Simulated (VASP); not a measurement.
Here is a VASP 6.6.1 calculation.

The input INCAR:

```
SYSTEM = Al5N
PREC = Accurate ; ENCUT = 600
EDIFF = 1E-7 ; ISMEAR = 0
SIGMA = 0.1 ; LREAL = .FALSE.
LASPH = .TRUE. ; NELM = 60
ALGO = Normal ; ISIF = 3
LWAVE = .FALSE. ; LCHARG = .FALSE.
GGA = PE ; IBRION = 2
NSW = 100 ; EDIFFG = -0.01
```

File KPOINTS:

```
regular mesh
0
G
  12 12 10
  0 0 0
```

POSCAR

```
Al5N
1.0
    4.8443048200      0.0000000000      0.0000000000
   -2.4221524100      4.1952910378      0.0000000000
    0.0000000000      0.0000000000      4.3395196179
Al N
5 1
Direct
    0.3162088888      0.0000000000      0.0000000000
    0.0000000000      0.3162088888      0.0000000000
    0.6837911112      0.6837911112      0.0000000000
    0.3333333333      0.6666666667      0.5000000000
    0.6666666667      0.3333333333      0.5000000000
    0.0000000000      0.0000000000      0.5000000000
```

Potentials or basis: VASP PAW PBE potentials, release 64 (Al, N).

Run with:

```bash
$ cat potpaw_PBE.64/Al/POTCAR potpaw_PBE.64/N/POTCAR > POTCAR
$ mpirun -np 1 vasp_std > vasp.out
```

What does it give for the relaxed cell?

a = 4.970 Å, b = 4.970 Å, c = 4.168 Å, α = 90.00°, β = 90.00°, γ = 120.00°.

Predict the space group after relaxing (to 0.1 Å).

P-62m (No. 189).

The path:
```csv
step,energy change (eV),largest force (eV/Å),pressure (GPa),volume (Å³)
1,0.0000,0.0302,-0.04,88.19
2,-0.0004,0.0070,0.02,88.14
3,-0.0008,0.0370,0.14,88.04
4,-0.0011,0.0438,0.09,88.11
5,-0.0021,0.0670,-0.03,88.29
6,-0.0035,0.1243,-0.24,88.64
7,-0.0036,0.1552,-0.32,88.81
8,-0.0037,0.1571,-0.32,88.82
9,-0.0041,0.1633,-0.32,88.86
10,-0.0047,0.1765,-0.31,88.94
11,-0.0052,0.2047,-0.28,89.10
12,-0.0065,0.1846,-0.22,89.07
13,-0.0094,0.1225,-0.02,88.97
14,-0.0105,0.0042,0.40,88.78
15,-0.0108,0.0337,0.26,88.84
16,-0.0111,0.0185,0.11,88.99
17,-0.0112,0.0016,-0.06,89.16
```

Caveat: the highest band is partly filled, so the run has too few bands.

Cost: the PBE cell relaxation behind this (6 atoms in its input) took 11 min of wall time on one MPI rank of Intel Xeon 6975P-C (Granite Rapids). The host was shared, so the time is rough.
